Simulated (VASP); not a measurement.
## Si16C17 (a cell with a defect): single point with PBE

System: Si16C17 (a cell with a defect).

```
Si C
1.0
     6.18792    0.00000    0.00000
    -3.09396    5.35890    0.00000
     0.00000    0.00000   10.12878
Si C
16 17
Direct
  0.33607 0.16358 0.94470
  0.16605 0.32927 0.44562
  0.00333 0.00288 0.69354
  0.00027 0.99690 0.19327
  0.34812 0.67364 0.95348
  0.15916 0.82731 0.44367
  0.92031 0.45614 0.67816
  0.00236 0.49647 0.19376
  0.83549 0.16437 0.94322
  0.65822 0.32285 0.43621
  0.50288 0.00042 0.69569
  0.50047 0.99616 0.19571
  0.83886 0.66461 0.94047
  0.66713 0.82891 0.44481
  0.50704 0.48431 0.68703
  0.50085 0.49653 0.19475
  0.33431 0.15517 0.75647
  0.16859 0.33020 0.25373
  0.00036 0.99926 0.50665
  0.00072 0.99619 0.00268
  0.41047 0.69740 0.76128
  0.16557 0.82944 0.25426
  0.98436 0.48769 0.49211
  0.01062 0.50215 0.00100
  0.81756 0.14792 0.75693
  0.66499 0.32663 0.24984
  0.49195 0.98930 0.50623
  0.50619 0.00207 0.01011
  0.84127 0.66606 0.75126
  0.66842 0.83094 0.25514
  0.50385 0.49492 0.49919
  0.50560 0.49909 0.00585
  0.21473 0.50339 0.70219
```

```json
{"Program": "VASP 6.6.1", "Task": "single point", "Functional": "PBE", "Potentials or basis": "VASP PAW PBE potentials, release 64 (Si, C)", "Cutoff": "520 eV", "k mesh": "1 × 1 × 1", "Occupations": "fermi-dirac, width 0.01 eV", "Spin": "no spin polarisation"}
```

| Item | Value |
| --- | --- |
| Pressure | 10.4 GPa |
| Largest force | 0.111 eV/Å |
| Band gap on the k mesh | 0.79 eV |

Forces on the atoms (eV/Å):
```
Si   0.003  0.004  0.007
Si  -0.001  0.000  0.003
Si  -0.006 -0.004  0.002
Si   0.003  0.002  0.011
Si   0.004 -0.002  0.002
Si  -0.001  0.002  0.005
Si   0.017  0.005  0.011
Si  -0.004  0.004  0.007
Si  -0.005  0.004  0.004
Si   0.007  0.004  0.006
Si   0.010  0.008 -0.003
Si  -0.001  0.003  0.002
Si   0.000 -0.006  0.010
Si   0.005  0.003  0.006
Si   0.005 -0.010 -0.009
Si   0.002 -0.001  0.003
C    0.004 -0.010 -0.011
C   -0.003  0.012 -0.010
C    0.007 -0.002  0.004
C   -0.005  0.010 -0.005
C    0.020  0.060  0.052
C    0.004  0.002 -0.015
C   -0.007 -0.004  0.006
C    0.000 -0.005 -0.005
C   -0.001 -0.003 -0.001
C   -0.004  0.010 -0.001
C    0.004  0.001 -0.002
C   -0.007 -0.002  0.003
C   -0.002 -0.003 -0.009
C   -0.001  0.000 -0.013
C   -0.005  0.000 -0.003
C    0.007 -0.001 -0.001
C   -0.049 -0.081 -0.058
```

Stress tensor (GPa, compression positive):
```
20.72  2.28  1.53
 2.28 14.73  1.02
 1.53  1.02 -4.19
```

Levels at points of the mesh, in eV from the valence-band top:
| k point | band 62 | band 63 | band 64 | band 65 | band 66 | band 67 | band 68 | band 69 | band 70 | band 71 |
| --- | --- | --- | --- | --- | --- | --- | --- | --- | --- | --- |
| (0.00, 0.00, 0.00) | -0.82 | -0.39 | -0.27 | -0.22 | 0.00 | 0.79 | 1.40 | 1.76 | 2.06 | 2.25 |

Wall time 74 s on 1 thread of Intel Xeon 8481C, with other jobs on the host, peak memory 0.4 GiB.

Caveat: the k points lie up to 1.17 Å⁻¹ apart, too coarse for converged energies, forces and pressures.
